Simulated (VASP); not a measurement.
# Fe (P6_3/mmc) in VASP: notebook, part 2 of 3

VASP 6.6.1.

**3. Single point, PBEsol**

Contents of INCAR:

```
PREC = Accurate
ENCUT = 520
EDIFF = 1E-7
ISMEAR = -1
SIGMA = 0.05
LREAL = F
LASPH = T
NELM = 80
ALGO = Normal
ISIF = 2
LWAVE = F
LCHARG = F
GGA = PS
NBANDS = 15
```

Contents of KPOINTS:

```
regular mesh
0
Gamma
  12 12 7
```

Contents of POSCAR:

```
Fe
1.0
    2.4341575853      0.0000000000      0.0000000000
   -1.2170787927      2.1080423057      0.0000000000
    0.0000000000      0.0000000000      3.8419344700
Fe
2
Direct
    0.6666666667      0.3333333333      0.7500000000
    0.3333333333      0.6666666667      0.2500000000
```

Potentials or basis: VASP PAW PBE potentials, release 64 (Fe).

Launch:

```bash
$ cat potpaw_PBE.64/Fe/POTCAR > POTCAR
$ mpirun -np 1 vasp_std > vasp.out
```

OUTCAR:

```text
PREC = Accurate
   ENCUT = 520
   EDIFF = 1E-7
   ISMEAR = -1
   LREAL = F
   LASPH = T
   NELM = 80
   ISIF = 2
   GGA = PS

 ion  position               nearest neighbor table
   1  0.667  0.333  0.750-   2 2.38   2 2.38   2 2.38   2 2.38   2 2.38   2 2.38
   2  0.333  0.667  0.250-   1 2.38   1 2.38   1 2.38   1 2.38   1 2.38   1 2.38

  LATTYP: Found a hexagonal cell.
 ALAT       =     2.4341575853
 C/A-ratio  =     1.5783425417

  Lattice vectors:

 A1 = (   2.4341575853,   0.0000000000,   0.0000000000)
 A2 = (  -1.2170787927,   2.1080423057,   0.0000000000)
 A3 = (   0.0000000000,   0.0000000000,   3.8419344700)

Analysis of symmetry for initial positions (statically):
=====================================================================
 Subroutine PRICEL returns:
 Original cell was already a primitive cell.

 Routine SETGRP: Setting up the symmetry group for a
 hexagonal supercell.

 Subroutine GETGRP returns: Found 24 space group operations
 (whereof 12 operations were pure point group operations)
 out of a pool of 24 trial point group operations.

The static configuration has the point symmetry D_3d.
 The point group associated with its full space group is D_6h.

Analysis of symmetry for dynamics (positions and initial velocities):
=====================================================================
 Subroutine PRICEL returns:
 Original cell was already a primitive cell.

 Routine SETGRP: Setting up the symmetry group for a
 hexagonal supercell.

 Subroutine GETGRP returns: Found 24 space group operations
 (whereof 12 operations were pure point group operations)
 out of a pool of 24 trial point group operations.

The dynamic configuration has the point symmetry D_3d.
 The point group associated with its full space group is D_6h.

 Subroutine INISYM returns: Found 24 space group operations
 (whereof 12 operations are pure point group operations),
 and found     1 'primitive' translations

----------------------------------------------------------------------------------------

                                     Primitive cell

  volume of cell :      19.7141

  direct lattice vectors                    reciprocal lattice vectors
     2.434157585  0.000000000  0.000000000     0.410819746  0.237186891  0.000000000
    -1.217078793  2.108042306  0.000000000     0.000000000  0.474373781  0.000000000
     0.000000000  0.000000000  3.841934470     0.000000000  0.000000000  0.260285543

  length of vectors
     2.434157585  2.434157585  3.841934470     0.474373781  0.474373781  0.260285543

  position of ions in fractional coordinates (direct lattice)
     0.666666667  0.333333333  0.750000000
     0.333333333  0.666666667  0.250000000

  ion indices of the primitive-cell ions
   primitive index   ion index
                 1           1
                 2           2

----------------------------------------------------------------------------------------

 KPOINTS: regular mesh

Automatic generation of k-mesh.
 Grid dimensions read from file:
 generate k-points for:   12   12    7

 Generating k-lattice:

  Cartesian coordinates                     Fractional coordinates (reciprocal lattice)
     0.034234979  0.019765574  0.000000000     0.083333333 -0.000000000  0.000000000
     0.000000000  0.039531148  0.000000000     0.000000000  0.083333333  0.000000000
     0.000000000  0.000000000  0.037183649     0.000000000  0.000000000  0.142857143

  Length of vectors
     0.039531148  0.039531148  0.037183649

  Shift w.r.t. Gamma in fractional coordinates (k-lattice)
     0.000000000  0.000000000  0.000000000

 Subroutine IBZKPT returns following result:
 ===========================================

 Found     76 irreducible k-points:

 Following reciprocal coordinates:
            Coordinates               Weight
  0.000000  0.000000  0.000000      1.000000
  0.083333  0.000000  0.000000      6.000000
  0.166667  0.000000  0.000000      6.000000
  0.250000  0.000000  0.000000      6.000000
  0.333333  0.000000  0.000000      6.000000
  0.416667  0.000000  0.000000      6.000000
[... 16 lines left out ...]
  0.250000  0.000000  0.142857     12.000000
  0.333333  0.000000  0.142857     12.000000
 [... further k-points ...]
   k-points           NKPTS =     76   k-points in BZ     NKDIM =     76   number of bands    NBANDS=     15
   number of dos      NEDOS =    301   number of ions     NIONS =      2
   total plane-waves  NPLWV =   9720
   dimension x,y,z NGX =    18 NGY =   18 NGZ =   30
   dimension x,y,z NGXF=    36 NGYF=   36 NGZF=   60
   ions per type =               2
   NGX,Y,Z   is equivalent  to a cutoff of  12.29, 12.29, 12.98 a.u.
   NGXF,Y,Z  is equivalent  to a cutoff of  24.59, 24.59, 25.96 a.u.
 SYSTEM =  unknown system
   PREC   = accura    normal or accurate (medium, high low for compatibility)
   ISTART =      0    job   : 0-new  1-cont  2-samecut
   ICHARG =      2    charge: 1-file 2-atom 10-const
   ISPIN  =      1    spin polarized calculation?
   LNONCOLLINEAR =      F non collinear calculations
   LSORBIT =      F    spin-orbit coupling
   LASPH  =      T    aspherical Exc in radial PAW
   ENCUT  =  520.0 eV  38.22 Ry    6.18 a.u.   4.53  4.53  7.14*2*pi/ulx,y,z
   NELM   =     80;   NELMIN=  2; NELMDL= -5     # of ELM steps
   EDIFF  = 0.1E-06   stopping-criterion for ELM
   LREAL  =      F    real-space projection
   EDIFFG = 0.1E-05   stopping-criterion for IOM
   NSW    =      0    number of steps for IOM
   IBRION =     -1    ionic relax: 0-MD 1-quasi-New 2-CG
   NFREE  =      0    steps in history (QN), initial steepest desc. (CG)
   ISIF   =      2    stress and relaxation
   ISYM   =      2    0-nonsym 1-usesym 2-fastsym
   POTIM  = 0.5000    time-step for ionic-motion
   TEBEG  =    0.0;   TEEND  =   0.0 temperature during run
   PSTRESS=    0.0 pullay stress
   NELECT =      16.0000    total number of electrons
   NUPDOWN=      -1.0000    fix difference up-down
   EMIN   =  10.00;   EMAX   =-10.00  energy-range for DOS
   EFERMI =   0.00;   METHOD = LEGACY
   ISMEAR =    -1;   SIGMA  =   0.05  broadening in eV -4-tet -1-fermi 0-gaus
   EFERMI_NEDOS =   21; number of points for ismear=-14 and -15
   IALGO  =     38    algorithm
   IMIX   =      4    mixing-type and parameters
     AMIX     =   0.40;   BMIX     =  1.00
     AMIX_MAG =   1.60;   BMIX_MAG =  1.00
  volume/ion in A,a.u.               =       9.86        66.52
  Fermi-wavevector in a.u.,A,eV,Ry     =   1.527058  2.885721 31.727505  2.331906
  Thomas-Fermi vector in A             =   2.635006
   LORBIT       =      0    0 simple, 1 ext, 2 COOP (PROOUT), +10 PAW based schemes
   GGA     = PS    functional components
   LHFCALC =     F    Hartree Fock is set to
   AEXX    =    0.0000 exact exchange contribution
   IVDW    =     0    specifies the selected vdW correction
   LEPSILON=     F    determine dielectric tensor
   LRPA    =     F    only Hartree local field effects (RPA)
 non-spin polarized calculation
  energy-cutoff  :      520.00
  volume of cell :       19.71
 maximum number of plane-waves:       549
   NGX =  9   NGY =  9   NGZ = 15

 number of electron      16.0000009 magnetization

 Free energy of the ion-electron system (eV)
  ---------------------------------------------------
  ext. energy  EPLUGINS =         0.00000000
  ---------------------------------------------------
  free energy    TOTEN  =       -17.88296577 eV

  energy without entropy =      -17.86352406  energy(sigma->0) =      -17.87324492

 E-fermi :   7.1517     XC(G=0): -14.1473

 val. band max:        7.1326560589   @ k =   0.3333   0.3333   0.2857
 cond. band min:       7.1555551922   @ k =   0.3333   0.2500   0.2857
 fundamental gap:      0.0228991333
 Fermi energy:         7.1517434870

 k-point     1 :       0.0000    0.0000    0.0000
  band No.  band energies     occupation
      1      -2.0272      2.00000
      2       1.9662      2.00000
      3       5.3864      2.00000
      4       5.3864      2.00000
      5       5.5348      2.00000
      6       5.8823      2.00000
      7       5.8823      2.00000
      8       6.2353      2.00000
      9       6.2353      2.00000
     10       7.6673      0.00007
     11       7.8830      0.00000
     12       7.8830      0.00000
     13      16.2451      0.00000
     14      29.2619      0.00000
[... 401 lines left out ...]
      2       2.8822      2.00000
      3       3.3679      2.00000
      4       4.3098      2.00000
      5       5.4048      2.00000
      6       5.4651      2.00000
      7       6.0386      2.00000
      8       7.3166      0.07128
      9       7.4116      0.01101
     10       7.5184      0.00131
     11       8.1531      0.00000
     12      13.2216      0.00000
     13      17.8041      0.00000
     14      19.6031      0.00000
     15      24.5176      0.00000

 [... further k-points ...]
[... 5 lines left out ...]
  --------------------------------------------------------------------------------------
  -------------------------------------------------------------------------------------
  Total       -0.2983558     -0.2983558     -0.1028499      0.0000000      0.0000000      0.0000000
  in kB      -24.2475052    -24.2475052     -8.3586593      0.0000000      0.0000000      0.0000000
  external PRESSURE =     -18.9512232 kB  Pullay stress =       0.0000000 kB

 VOLUME and BASIS-vectors are now :
 -----------------------------------------------------------------------------
  energy-cutoff  :      520.00
  volume of cell :       19.71
      direct lattice vectors                 reciprocal lattice vectors
     2.434157585  0.000000000  0.000000000     0.410819746  0.237186891  0.000000000
    -1.217078793  2.108042306  0.000000000     0.000000000  0.474373781  0.000000000
     0.000000000  0.000000000  3.841934470     0.000000000  0.000000000  0.260285543

 POSITION                                       TOTAL-FORCE (eV/Angst)
 -----------------------------------------------------------------------------------
      1.21708      0.70268      2.88145        -0.000000      0.000000      0.000000
     -0.00000      1.40536      0.96048         0.000000     -0.000000      0.000000
 -----------------------------------------------------------------------------------
    total drift:                                0.000000     -0.000000     -0.000000

  FREE ENERGIE OF THE ION-ELECTRON SYSTEM (eV)
  ---------------------------------------------------
  free  energy   TOTEN  =       -17.8829657706 eV

  energy  without entropy=      -17.8635240641  energy(sigma->0) =      -17.87324492
```

stdout:

```text
POSCAR found type information on POSCAR Fe
 POSCAR found :  1 types and       2 ions
 scaLAPACK will be used
 -----------------------------------------------------------------------------
|                                                                             |
|                                                                             |
|     You enforced a specific xc type in the INCAR file but a different       |
|     I HOPE YOU KNOW WHAT YOU ARE DOING!                                     |
|                                                                             |
 -----------------------------------------------------------------------------

 LDA part: xc-table for (Slater+PW92), standard interpolation
 POSCAR, INCAR and KPOINTS ok, starting setup
 FFT: planning ... GRIDC
 FFT: planning ... GRID_SOFT
 FFT: planning ... GRID
 WAVECAR not read
 entering main loop
```

It took 17 s on 1 thread of Intel Xeon Platinum 8488C (Sapphire Rapids), shared host; peak memory 0.13 GiB.

What came out:

```yaml
Free_energy: -17.8830 eV
Pressure: -1.9 GPa
Band_gap_on_the_k_mesh: zero (band 8 reaches 7.99 eV, above the bottom of band 9 at 6.13 eV)
```

Caveat: the PAW data sets were made with another functional, which shifts forces and pressure a little; the run has no spin polarisation. Spin polarisation is off, so any magnetic state and its effect on volume and gap are missing.

**4. Single point, PBEsol, collinear spin, antiferromagnetic start**

Contents of INCAR:

```
PREC = Accurate
ENCUT = 520
EDIFF = 1E-6
ISMEAR = -1
SIGMA = 0.05
LREAL = F
LASPH = T
NELM = 150
ALGO = Fast
ISIF = 2
LWAVE = F
LCHARG = F
ISPIN = 2
MAGMOM = 3 -3
LORBIT = 11
LMAXMIX = 4
GGA = PS
NBANDS = 19
```

KPOINTS is that of step 3.

POSCAR is that of step 3.

Launch:

```bash
$ cat potpaw_PBE.64/Fe/POTCAR > POTCAR
$ mpirun -np 1 vasp_std > vasp.out
```

Wall time 53 s (1 thread of Intel Xeon Platinum 8488C (Sapphire Rapids), shared host); peak memory 0.16 GiB.

Results (log left out):

* Free energy: -17.8830 eV
* Pressure: -1.9 GPa
* Band gap on the k mesh: zero (filled and empty bands overlap)
* Net moment: 0.00 μB per cell
* Valence electrons inside the program's atomic spheres: Fe 7.61

Stress tensor (GPa, compression positive):
```
-2.46  0.00  0.00
 0.00 -2.46  0.00
 0.00  0.00 -0.87
```

Levels at points of the mesh, in eV from the Fermi level:
Spin up:
```csv
k point,band 6,band 7,band 8,band 9,band 10,band 11
"(0.00, 0.00, 0.00)",-1.27,-1.27,-0.92,-0.92,0.52,0.73
"(0.50, 0.00, 0.00)",-1.61,-1.14,0.83,1.08,1.12,2.76
```
Spin down:
```csv
k point,band 6,band 7,band 8,band 9,band 10,band 11
"(0.00, 0.00, 0.00)",-1.27,-1.27,-0.92,-0.92,0.52,0.73
"(0.50, 0.00, 0.00)",-1.61,-1.14,0.83,1.08,1.12,2.76
```

Caveat: the starting moments collapsed, and a magnetic state may lie lower; the PAW data sets were made with another functional, which shifts forces and pressure a little.

(Continued in part 3 of 3.)
